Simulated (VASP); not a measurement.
Wanted: the native input for a VASP 6.6.1 run.

```yaml
Task: relaxation of cell and atoms
Functional: PBE
Potentials_or_basis: VASP PAW PBE potentials, release 64 (Te, Ru_pv)
Cutoff: 500 eV
k_mesh: 16 × 16 × 16
Occupations: gaussian, width 0.1 eV
Spin: no spin polarisation
Dipole_correction: no
Further_INCAR_settings: ALGO = Normal; EDIFF = 1e-07; IBRION = 2; EDIFFG = -0.01; NSW = 100; ISIF = 3
```

The structure of TeRu lies in POSCAR:

```
TeRu
1.0
    3.3192557106      0.0000000000      0.0000000000
    0.0000000000      3.3192557106      0.0000000000
    0.0000000000      0.0000000000      3.3192557106
Te Ru
1 1
Direct
    0.0000000000      0.0000000000      0.0000000000
    0.5000000000      0.5000000000      0.5000000000
```

These files were run (other wordings do the same):

INCAR

```
SYSTEM = TeRu
PREC = Accurate
ENCUT = 500
EDIFF = 1E-7
ISMEAR = 0
SIGMA = 0.1
LREAL = .False.
LASPH = .True.
NELM = 120
ALGO = Normal
ISIF = 3
LWAVE = .False.
LCHARG = .False.
GGA = PE
IBRION = 2
NSW = 100
EDIFFG = -0.01
GGA_COMPAT = .False.
NELMIN = 4
```

KPOINTS

```
Automatic mesh
0
Gamma
  16 16 16
  0 0 0
```

Potentials or basis: VASP PAW PBE potentials, release 64 (Te, Ru_pv).

Run with:

```console
$ cat potpaw_PBE.64/Te/POTCAR potpaw_PBE.64/Ru_pv/POTCAR > POTCAR
$ mpirun -np 1 vasp_std > vasp.out
```

It gave:

```yaml
Pressure_after_relaxing: 0.0 GPa
Band_gap_on_the_k_mesh: zero (bands 10 and 11 overlap by 2.65 eV)
```

Caveat: the relaxation stopped at its first step, so nothing moved; spin-orbit coupling is left out, which moves the levels of the heavy elements.

It took 31 s on 1 thread of Intel(R) Xeon(R) Processor (Emerald Rapids) (shared host), peak memory 0.21 GiB.
